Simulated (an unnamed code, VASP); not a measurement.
Two plane-wave programs on Ge

The input INCAR:

```
SYSTEM = Ge
PREC = Accurate
ENCUT = 600
EDIFF = 1E-6
ISMEAR = 0
SIGMA = 0.1
LREAL = .FALSE.
LASPH = .TRUE.
NELM = 80
ALGO = Normal
ISIF = 3
LWAVE = .FALSE.
LCHARG = .FALSE.
GGA = PE
IBRION = 2
NSW = 100
EDIFFG = -0.01
```

The input KPOINTS:

```
regular mesh
0
G
  20 20 20
  0 0 0
```

Contents of POSCAR:

```
Ge
1.0
    2.7611775775      0.0000000000      0.0000000000
    0.0000000000      2.7611775775      0.0000000000
    0.0000000000      0.0000000000      2.6581553585
Ge
1
Direct
    0.5000000000      0.5000000000      0.5000000000
```

Input for the unnamed code:

```yaml
crystal:
  lattice:
    - [2.7611775775, 0.0, 0.0]
    - [0.0, 2.7611775775, 0.0]
    - [0.0, 0.0, 2.6581553585]
  atoms:
    - { symbol: Ge, position: [0.5, 0.5, 0.5] }
basis:
  ecutwfc: 420
kpoints:
  mp_grid: { grid: [20, 20, 20] }
hamiltonian:
  xc: pbe
scf:
  occupations: { method: gaussian, width: 0.1 }
output:
  forces: true
  stress: true
  eigenvalues: true
  write_density: true
  write_potential: true
  elf: true
  volumetric_format: npy
relax:
  adjacent_minimum: "off"
  f_tol: 0.01
  max_steps: 80
  cell: { stress_tol: 0.05 }
```

Change from the starting cell: the structure that the rattled cell fell into.

Alike in both runs: task relaxation of cell and atoms; functional PBE; k mesh 20 × 20 × 20; occupations gaussian, width 0.1 eV; no spin polarisation.

|  | VASP | unnamed code |
| --- | --- | --- |
| version | VASP 6.6.1 | unnamed code |
| potentials or method | VASP PAW PBE potentials, release 64 (Ge_d) | scalar-relativistic, plane waves, PAW |
| plane-wave cutoff (eV) | 600 | 420 |
| valence electrons in the cell | 14 | 14 |

VASP gave:

```
gap on the k mesh at the Fermi level, each at its own relaxed structure (eV)  : none
relaxed volume (Å³/atom)                                                      : 19.93
relaxed length of the cell vector where the two differ most in proportion (Å) : 2.711
```

Question: Which values does the unnamed code return?

Answer: gap on the k mesh at the Fermi level, each at its own relaxed structure (eV): none; relaxed volume (Å³/atom): 19.93; relaxed length of the cell vector where the two differ most in proportion (Å): 2.712.

A gap of «none» marks a metal or a gap that the smearing closes.

Cost of the runs:

- unnamed code: 129 s of wall time on 1 thread of an Intel Xeon at 2.5 GHz (Skylake/Cascade Lake), started by `dft run input.yaml --threads 1 --pin off --max-ram 2560MiB --backend cpu --events-out ev --progress --plain --runs-dir out`.

Each run was timed once on a host shared with other jobs, which can slow it. The unnamed code's time covers its whole relaxation, of 5 steps. The unnamed code was a development build. These times show the scale of the cost.
